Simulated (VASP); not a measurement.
# Hf (Im-3m) in VASP: notebook

Runs on Hf. Level: PBEsol. Tasks: relaxation of cell and atoms.

Everything below comes from runs of VASP 6.6.1. Logs are shortened: lines on timing, memory, paths and dates and some standing lists are left out, and cuts for length are marked.

**1. The cell of the first run**

It takes space group Im-3m (No. 229, cubic). The conventional cell has a = 3.166 Å, b = 3.166 Å, c = 3.166 Å, α = 90.00°, β = 90.00°, γ = 90.00°. Hf (site symmetry m-3m) has 14 Hf at 2.74 to 3.17 Å within 3.6 Å.

This isn't the form of Hf at room conditions, which is hcp.

**2. Relaxation of cell and atoms, PBEsol, target pressure 75 GPa, at which the enthalpy is minimised**

INCAR

```
ALGO = Normal
EDIFF = 1E-7
EDIFFG = -0.004
ENCUT = 500
GGA = PS
GGA_COMPAT = F
IBRION = 2
ISIF = 3
ISMEAR = 0
LASPH = T
LCHARG = F
LREAL = F
LWAVE = F
NELM = 120
NELMIN = 4
NSW = 70
PREC = Accurate
PSTRESS = 750.0
SIGMA = 0.1
```

KPOINTS

```
k-points
0
Gamma
  18 18 18
```

POSCAR

```
Hf
1.0
   -1.5829568800      1.5829568800      1.5829568800
    1.5829568800     -1.5829568800      1.5829568800
    1.5829568800      1.5829568800     -1.5829568800
Hf
1
Direct
    0.0000000000      0.0000000000      0.0000000000
```

Potentials or basis: VASP PAW PBE potentials, release 64 (Hf_pv).

Started as:

```bash
cat potpaw_PBE.64/Hf_pv/POTCAR > POTCAR
mpirun -np 1 vasp_std > vasp.out
```

OUTCAR:

```text
EDIFF = 1E-7
   EDIFFG = -0.004
   ENCUT = 500
   GGA = PS
   IBRION = 2
   ISIF = 3
   ISMEAR = 0
   LASPH = T
   LREAL = F
   NELM = 120
   NELMIN = 4
   NSW = 70
   PREC = Accurate
   PSTRESS = 750.0

 ion  position               nearest neighbor table
   1  0.000  0.000  0.000-

  LATTYP: Found a body centered cubic cell.
 ALAT       =     3.1659137600

  Lattice vectors:

 A1 = (  -1.5829568800,   1.5829568800,   1.5829568800)
 A2 = (   1.5829568800,  -1.5829568800,   1.5829568800)
 A3 = (   1.5829568800,   1.5829568800,  -1.5829568800)

Analysis of symmetry for initial positions (statically):
=====================================================================
 Subroutine PRICEL returns:
 Original cell was already a primitive cell.

 Routine SETGRP: Setting up the symmetry group for a
 body centered cubic supercell.

 Subroutine GETGRP returns: Found 48 space group operations
 (whereof 48 operations were pure point group operations)
 out of a pool of 48 trial point group operations.

The static configuration has the point symmetry O_h .

Analysis of symmetry for dynamics (positions and initial velocities):
=====================================================================
 Subroutine PRICEL returns:
 Original cell was already a primitive cell.

 Routine SETGRP: Setting up the symmetry group for a
 body centered cubic supercell.

 Subroutine GETGRP returns: Found 48 space group operations
 (whereof 48 operations were pure point group operations)
 out of a pool of 48 trial point group operations.

The dynamic configuration has the point symmetry O_h .

 Subroutine INISYM returns: Found 48 space group operations
 (whereof 48 operations are pure point group operations),
 and found     1 'primitive' translations

----------------------------------------------------------------------------------------

                                     Primitive cell

  volume of cell :      15.8660

  direct lattice vectors                    reciprocal lattice vectors
    -1.582956880  1.582956880  1.582956880     0.000000000  0.315864574  0.315864574
     1.582956880 -1.582956880  1.582956880     0.315864574  0.000000000  0.315864574
     1.582956880  1.582956880 -1.582956880     0.315864574  0.315864574  0.000000000

  length of vectors
     2.741761742  2.741761742  2.741761742     0.446699964  0.446699964  0.446699964

  position of ions in fractional coordinates (direct lattice)
     0.000000000  0.000000000  0.000000000

  ion indices of the primitive-cell ions
   primitive index   ion index
                 1           1

----------------------------------------------------------------------------------------

 KPOINTS: k-points

Automatic generation of k-mesh.
 Grid dimensions read from file:
 generate k-points for:   18   18   18

 Generating k-lattice:

  Cartesian coordinates                     Fractional coordinates (reciprocal lattice)
     0.000000000  0.017548032  0.017548032     0.055555556  0.000000000  0.000000000
     0.017548032  0.000000000  0.017548032     0.000000000  0.055555556  0.000000000
     0.017548032  0.017548032  0.000000000     0.000000000  0.000000000  0.055555556

  Length of vectors
     0.024816665  0.024816665  0.024816665

  Shift w.r.t. Gamma in fractional coordinates (k-lattice)
     0.000000000  0.000000000  0.000000000

 Subroutine IBZKPT returns following result:
 ===========================================

 Found    195 irreducible k-points:

 Following reciprocal coordinates:
            Coordinates               Weight
  0.000000  0.000000  0.000000      1.000000
  0.055556  0.000000  0.000000     12.000000
  0.111111  0.000000  0.000000     12.000000
  0.166667  0.000000  0.000000     12.000000
  0.222222  0.000000  0.000000     12.000000
  0.277778  0.000000  0.000000     12.000000
[... 16 lines left out ...]
  0.333333  0.111111 -0.000000     48.000000
  0.388889  0.111111  0.000000     48.000000
 [... further k-points ...]
   k-points           NKPTS =    195   k-points in BZ     NKDIM =    195   number of bands    NBANDS=      9
[... 33 lines left out ...]
   EFERMI_NEDOS =   21; number of points for ismear=-14 and -15
   IALGO  =     38    algorithm
   IMIX   =      4    mixing-type and parameters
     AMIX     =   0.40;   BMIX     =  1.00
     AMIX_MAG =   1.60;   BMIX_MAG =  1.00
  volume/ion in A,a.u.               =      15.87       107.07
  Fermi-wavevector in a.u.,A,eV,Ry     =   1.403629  2.652475 26.805860  1.970175
  Thomas-Fermi vector in A             =   2.526272
   LORBIT       =      0    0 simple, 1 ext, 2 COOP (PROOUT), +10 PAW based schemes
   GGA     = PS    functional components
   LHFCALC =     F    Hartree Fock is set to
   AEXX    =    0.0000 exact exchange contribution
   IVDW    =     0    specifies the selected vdW correction
   LEPSILON=     F    determine dielectric tensor
   LRPA    =     F    only Hartree local field effects (RPA)
 conjugate gradient relaxation of ions
 non-spin polarized calculation
 Gauss-broadening in eV      SIGMA  =   0.10
  energy-cutoff  :      500.00
  volume of cell :       15.87
 maximum number of plane-waves:       418
   NGX =  9   NGY =  9   NGZ =  9

--------------------------------------- Ionic step        1  -------------------------------------------

 number of electron      10.0000000 magnetization

 number of electron       9.9999999 magnetization

 Free energy of the ion-electron system (eV)
  ---------------------------------------------------
  ext. energy  EPLUGINS =         0.00000000
  ---------------------------------------------------
  free energy    TOTEN  =        -9.66877026 eV

  energy without entropy =       -9.66517900  energy(sigma->0) =       -9.66697463

------------------------ aborting loop because EDIFF is reached ----------------------------------------

  FORCE on cell =-STRESS in cart. coord.  units (eV):
  Direction    XX          YY          ZZ          XY          YZ          ZX
  --------------------------------------------------------------------------------------
  -------------------------------------------------------------------------------------
  Total        4.9345236      4.9345236      4.9345236      0.0000000      0.0000000      0.0000000
  in kB      498.2973425    498.2973425    498.2973425      0.0000000      0.0000000      0.0000000
  external PRESSURE =    -251.7026575 kB  Pullay stress =     750.0000000 kB
[... 22 lines left out ...]
  enthalpy is  TOTEN    =        -2.2416932600 eV   P V=        7.4270770028

--------------------------------------- Ionic step        2  -------------------------------------------

 number of electron       9.9999999 magnetization

 E-fermi :  10.6258     XC(G=0): -15.1966

 val. band max:       10.6230338229   @ k =   0.1111   0.1111   0.0000
 cond. band min:      10.6383304099   @ k =  -0.1667   0.2222   0.0556
 fundamental gap:      0.0152965870
 Fermi energy:        10.6258322989

 k-point     1 :       0.0000    0.0000    0.0000
  band No.  band energies     occupation
      1     -16.2087      2.00000
      2     -16.2087      2.00000
      3     -16.2087      2.00000
      4       2.9289      2.00000
      5      12.1107      0.00000
      6      12.1107      0.00000
      7      12.1107      0.00000
      8      17.5633      0.00000
      9      17.5633      0.00000
[... 384 lines left out ...]
  enthalpy is  TOTEN    =        -2.3475654555 eV   P V=        6.8352153557

--------------------------------------- Ionic step        5  -------------------------------------------

 number of electron      10.0000000 magnetization

 Free energy of the ion-electron system (eV)
  ---------------------------------------------------
  ext. energy  EPLUGINS =         0.00000000
  ---------------------------------------------------
  free energy    TOTEN  =        -9.16849428 eV

  energy without entropy =       -9.16468694  energy(sigma->0) =       -9.16659061

 E-fermi :   7.7133     XC(G=0): -13.5131

 val. band max:        7.6962341231   @ k =  -0.2222   0.2778   0.0556
 cond. band min:       7.7181117849   @ k =   0.2778   0.2778   0.1667
 fundamental gap:      0.0218776618
 Fermi energy:         7.7133158787

 k-point     1 :       0.0000    0.0000    0.0000
  band No.  band energies     occupation
      1     -20.3788      2.00000
      2     -20.3788      2.00000
      3     -20.3788      2.00000
      4      -0.3374      2.00000
      5       9.3810      0.00000
      6       9.3810      0.00000
      7       9.3810      0.00000
      8      13.5997      0.00000
      9      13.5997      0.00000
[... 304 lines left out ...]
  FREE ENERGIE OF THE ION-ELECTRON SYSTEM (eV)
  ---------------------------------------------------
  free  energy   TOTEN  =        -9.1684942753 eV

  energy  without entropy=       -9.1646869376  energy(sigma->0) =       -9.16659061

  enthalpy is  TOTEN    =        -2.3476314670 eV   P V=        6.8208628083

 reached required accuracy - stopping structural energy minimisation
```

Run time: 59 s. Hardware: 1 thread of Intel Xeon (Emerald Rapids), shared host; peak memory 0.16 GiB.

Results:

```
Free energy                                                : -9.1685 eV
Relaxed volume                                             : 14.57 Å³/atom
Relaxed cell                                               : a = 2.665 Å, b = 2.665 Å, c = 2.665 Å, α = 109.47°, β = 109.47°, γ = 109.47°
Space group after relaxing (to 0.1 Å)                      : Im-3m (No. 229)
Energy change on relaxing (the run minimises the enthalpy) : +500.3 meV/atom
Ionic steps                                                : 5
Pressure after relaxing                                    : 75.0 GPa
Band gap on the k mesh                                     : zero (bands 5 and 6 overlap by 2.89 eV)
```

The path:
```
step  energy change (eV)  largest force (eV/Å)  pressure (GPa)  volume (Å³)
   1              0.0000                0.0000           49.83        15.87
   2              3.7941                0.0000          239.40        10.80
   3              0.4413                0.0000           72.19        14.70
   4              0.4860                0.0000           74.32        14.60
   5              0.5003                0.0000           75.00        14.57
```

Final structure:
```
CELL_PARAMETERS angstrom
-1.53866 1.53866 1.53866
1.53866 -1.53866 1.53866
1.53866 1.53866 -1.53866
ATOMIC_POSITIONS crystal
Hf 0.00000 0.00000 0.00000
```

Levels at points of the mesh, in eV from the Fermi level:
```tsv
k point	band 3	band 4	band 5	band 6	band 7	band 8
(0.00, 0.00, 0.00)	-28.09	-8.05	1.67	1.67	1.67	5.89
(0.50, 0.00, 0.00)	-28.15	-5.03	-1.65	3.99	6.17	7.64
(0.50, 0.50, 0.50)	-30.09	-5.05	-5.05	10.59	10.59	10.59
```

Caveat: the cell is relaxed towards a set pressure, so the run minimises the enthalpy, not the energy; the PAW data sets were made with another functional, which shifts forces and pressure a little; spin-orbit coupling is left out, which moves the levels of the heavy elements.

**3. Relaxation of cell and atoms, PBEsol, target pressure 30 GPa, at which the enthalpy is minimised**

INCAR

```
SYSTEM = Hf
PREC = Accurate ; ENCUT = 500
EDIFF = 1E-7 ; ISMEAR = 0
SIGMA = 0.1 ; LREAL = .False.
LASPH = .True. ; NELM = 120
ALGO = Normal ; ISIF = 3
LWAVE = .False. ; LCHARG = .False.
GGA = PS ; IBRION = 2
NSW = 70 ; EDIFFG = -0.004
PSTRESS = 300.0 ; GGA_COMPAT = .False.
NELMIN = 4
```

KPOINTS

```
regular mesh
0
Gamma
  18 18 18
  0 0 0
```

POSCAR is that of step 2.

Potentials or basis: VASP PAW PBE potentials, release 64 (Hf_pv).

Started as:

```bash
cat potpaw_PBE.64/Hf_pv/POTCAR > POTCAR
mpirun -np 1 vasp_std > vasp.out
```

Wall time 2.5 min (1 thread of Intel Xeon 8481C, shared host); peak memory 0.15 GiB.

The run converged. Its results:

```yaml
Free_energy: -10.0159 eV
Relaxed_volume: 17.28 Å³/atom
Relaxed_cell: a = 2.821 Å, b = 2.821 Å, c = 2.821 Å, α = 109.47°, β = 109.47°, γ = 109.47°
Space_group_after_relaxing_to_0.1_Å: Im-3m (No. 229)
Energy_change_on_relaxing_the_run_minimises_the_enthalpy: -347.1 meV/atom
Ionic_steps: 17
Pressure_after_relaxing: 30.0 GPa
Band_gap_on_the_k_mesh: zero (bands 5 and 6 overlap by 2.62 eV)
```

The path:
```tsv
step	energy change (eV)	largest force (eV/Å)	pressure (GPa)	volume (Å³)
1	0.0000	0.0000	49.83	15.87
2	-0.6645	0.0000	2.09	20.82
3	-0.3684	0.0000	28.71	17.40
4	-0.3492	0.0000	29.89	17.29
5	-0.3437	0.0000	30.21	17.26
6	-0.3438	0.0000	30.23	17.26
7	-0.3441	0.0000	30.21	17.27
8	-0.3441	0.0000	30.21	17.27
9	-0.3441	0.0000	30.20	17.27
10	-0.3441	0.0000	30.20	17.27
11	-0.3441	0.0000	30.20	17.27
12	-0.3442	0.0000	30.20	17.27
13	-0.3443	0.0000	30.19	17.27
14	-0.3445	0.0000	30.18	17.27
15	-0.3448	0.0000	30.16	17.27
16	-0.3456	0.0000	30.12	17.27
17	-0.3471	0.0000	30.03	17.28
```

Final structure:
```cif
data_structure
_symmetry_space_group_name_H-M 'P 1'
_symmetry_Int_Tables_number 1
_cell_length_a 2.8211
_cell_length_b 2.8211
_cell_length_c 2.8211
_cell_angle_alpha 109.471
_cell_angle_beta 109.471
_cell_angle_gamma 109.471
_cell_volume 17.28
loop_
_atom_site_label
_atom_site_type_symbol
_atom_site_fract_x
_atom_site_fract_y
_atom_site_fract_z
_atom_site_occupancy
Hf1 Hf 0.00000 0.00000 0.00000 1
```

Levels at points of the mesh, in eV from the Fermi level:
```csv
k point,band 2,band 3,band 4,band 5,band 6,band 7,band 8,band 9
"(0.00, 0.00, 0.00)",-28.77,-28.77,-7.79,1.65,1.65,1.65,5.25,5.25
"(0.50, 0.00, 0.00)",-29.35,-28.80,-4.30,-1.10,2.48,5.29,6.57,10.18
"(0.50, 0.50, 0.50)",-30.03,-30.03,-3.91,-3.91,8.93,8.93,8.93,9.68
```

Caveat: the cell is relaxed towards a set pressure, so the run minimises the enthalpy, not the energy; the PAW data sets were made with another functional, which shifts forces and pressure a little; spin-orbit coupling is left out, which moves the levels of the heavy elements. Zero-point motion and thermal expansion aren't in these numbers.

**4. Relaxation of cell and atoms, PBEsol, target pressure 50 GPa, at which the enthalpy is minimised**

This run uses another cell than the first one, of 16.02 Å³/atom.

INCAR

```
ALGO = Normal
EDIFF = 1E-7
EDIFFG = -0.002
ENCUT = 500
GGA = PS
GGA_COMPAT = F
IBRION = 2
ISIF = 3
ISMEAR = 0
LASPH = T
LCHARG = F
LREAL = F
LWAVE = F
NELM = 120
NELMIN = 4
NSW = 100
PREC = Accurate
PSTRESS = 500.0
SIGMA = 0.1
```

KPOINTS

```
k-points
0
Gamma
  18 18 18
```

POSCAR

```
Hf
1.0
   -1.5880525858      1.5880525858      1.5880525858
    1.5880525858     -1.5880525858      1.5880525858
    1.5880525858      1.5880525858     -1.5880525858
Hf
1
Direct
    0.0000000000      0.0000000000      0.0000000000
```

Started as:

```bash
cat potpaw_PBE.64/Hf_pv/POTCAR > POTCAR
mpirun -np 1 vasp_std > vasp.out
```

Run time: 47 s. Hardware: 1 thread of Intel Xeon (Emerald Rapids), shared host; peak memory 0.15 GiB.

It converged, with:

```
Free energy                                                : -9.6652 eV
Relaxed volume                                             : 15.85 Å³/atom
Relaxed cell                                               : a = 2.741 Å, b = 2.741 Å, c = 2.741 Å, α = 109.47°, β = 109.47°, γ = 109.47°
Space group after relaxing (to 0.1 Å)                      : Im-3m (No. 229)
Energy change on relaxing (the run minimises the enthalpy) : +50.1 meV/atom
Ionic steps                                                : 4
Pressure after relaxing                                    : 50.0 GPa
Band gap on the k mesh                                     : zero (bands 5 and 6 overlap by 2.77 eV)
```

The path:
```csv
step,energy change (eV),largest force (eV/Å),pressure (GPa),volume (Å³)
1,0.0000,0.0000,47.27,16.02
2,0.2055,0.0000,58.31,15.39
3,0.0491,0.0000,49.96,15.86
4,0.0501,0.0000,50.02,15.85
```

Final structure:
```xyz
1
Lattice="-1.5826 1.5826 1.5826 1.5826 -1.5826 1.5826 1.5826 1.5826 -1.5826" Properties=species:S:1:pos:R:3 pbc="T T T"
Hf    0.0000    0.0000    0.0000
```

Levels at points of the mesh, in eV from the Fermi level:
| k point | band 1 | band 2 | band 3 | band 4 | band 5 | band 6 | band 7 | band 8 | band 9 |
| --- | --- | --- | --- | --- | --- | --- | --- | --- | --- |
| (0.00, 0.00, 0.00) | -28.44 | -28.44 | -28.44 | -7.96 | 1.66 | 1.66 | 1.66 | 5.57 | 5.57 |
| (0.50, 0.00, 0.00) | -30.83 | -29.17 | -28.47 | -4.66 | -1.37 | 3.17 | 5.71 | 7.10 | 11.17 |
| (0.50, 0.50, 0.50) | -30.04 | -30.04 | -30.04 | -4.46 | -4.46 | 9.73 | 9.73 | 9.73 | 10.71 |

Caveat: the cell is relaxed towards a set pressure, so the run minimises the enthalpy, not the energy; the PAW data sets were made with another functional, which shifts forces and pressure a little; spin-orbit coupling is left out, which moves the levels of the heavy elements.

**5. Relaxation of cell and atoms, PBEsol, target pressure 30 GPa, at which the enthalpy is minimised**

This run uses another cell than the first one, of 17.31 Å³/atom.

INCAR

```
  PREC = Accurate
  ENCUT = 500
  EDIFF = 1E-7
  ISMEAR = 0
  SIGMA = 0.1
  LREAL = False
  LASPH = True
  NELM = 120
  ALGO = Normal
  ISIF = 3
  LWAVE = False
  LCHARG = False
  GGA = PS
  IBRION = 2
  NSW = 70
  EDIFFG = -0.004
  PSTRESS = 300.0
  GGA_COMPAT = False
  NELMIN = 4
```

KPOINTS

```
regular mesh
0
Gamma
  18 18 18
```

POSCAR

```
Hf
1.0
   -1.6294774861      1.6294774861      1.6294774861
    1.6294774861     -1.6294774861      1.6294774861
    1.6294774861      1.6294774861     -1.6294774861
Hf
1
Direct
    0.0000000000      0.0000000000      0.0000000000
```

Started as:

```bash
cat potpaw_PBE.64/Hf_pv/POTCAR > POTCAR
mpirun -np 1 vasp_std > vasp.out
```

Run time: 42 s. Hardware: 1 thread of Intel Xeon 8481C, shared host; peak memory 0.17 GiB.

The run converged. Its results:

```
Free energy                                                : -10.0170 eV
Relaxed volume                                             : 17.29 Å³/atom
Relaxed cell                                               : a = 2.821 Å, b = 2.821 Å, c = 2.821 Å, α = 109.47°, β = 109.47°, γ = 109.47°
Space group after relaxing (to 0.1 Å)                      : Im-3m (No. 229)
Energy change on relaxing (the run minimises the enthalpy) : +3.8 meV/atom
Ionic steps                                                : 3
Pressure after relaxing                                    : 30.0 GPa
Band gap on the k mesh                                     : zero (bands 5 and 6 overlap by 2.62 eV)
```

The path:
| step | energy change (eV) | largest force (eV/Å) | pressure (GPa) | volume (Å³) |
| --- | --- | --- | --- | --- |
| 1 | 0.0000 | 0.0000 | 29.77 | 17.31 |
| 2 | 0.0118 | 0.0000 | 30.49 | 17.24 |
| 3 | 0.0038 | 0.0000 | 30.00 | 17.29 |

Final structure:
```yaml
crystal:
  lattice:
    - [-1.62883, 1.62883, 1.62883]
    - [1.62883, -1.62883, 1.62883]
    - [1.62883, 1.62883, -1.62883]
  atoms:
    - { symbol: Hf, position: [0.00000, 0.00000, 0.00000] }
```

Levels at points of the mesh, in eV from the Fermi level:
```
           k point  band 1  band 2  band 3  band 4  band 5  band 6  band 7  band 8  band 9
(0.00, 0.00, 0.00)  -28.77  -28.77  -28.77   -7.79    1.65    1.65    1.65    5.25    5.25
(0.50, 0.00, 0.00)  -30.64  -29.35  -28.80   -4.30   -1.10    2.48    5.29    6.57   10.18
(0.50, 0.50, 0.50)  -30.03  -30.03  -30.03   -3.91   -3.91    8.93    8.93    8.93    9.68
```

Caveat: the cell is relaxed towards a set pressure, so the run minimises the enthalpy, not the energy; the PAW data sets were made with another functional, which shifts forces and pressure a little; spin-orbit coupling is left out, which moves the levels of the heavy elements.

**6. Summary**

```csv
cell,gap on the mesh (eV),pressure (GPa)
"relaxed to 75 GPa from a = 2.742 Å, angles 109.5°, 1 atom",none,75.0
"relaxed to 30 GPa from a = 2.742 Å, angles 109.5°, 1 atom",none,30.0
"relaxed to 50 GPa from a = 2.751 Å, angles 109.5°, 1 atom",none,50.0
"relaxed to 30 GPa from a = 2.822 Å, angles 109.5°, 1 atom",none,30.0
```

Alike in all rows: task relaxation of cell and atoms; level PBEsol; potentials or basis VASP PAW PBE potentials, release 64 (Hf_pv); no spin polarisation; k mesh 18 × 18 × 18; cutoff (eV) 500; smearing gaussian 0.1 eV.

Caveats: the cell is relaxed towards a set pressure, so the run minimises the enthalpy, not the energy; the PAW data sets were made with another functional, which shifts forces and pressure a little; spin-orbit coupling is left out, which moves the levels of the heavy elements.

Total energies depend on the potentials used, so only differences within one code and one set of settings carry meaning.

The gap in the log of VASP goes by the Fermi energy; the results here count the filled bands.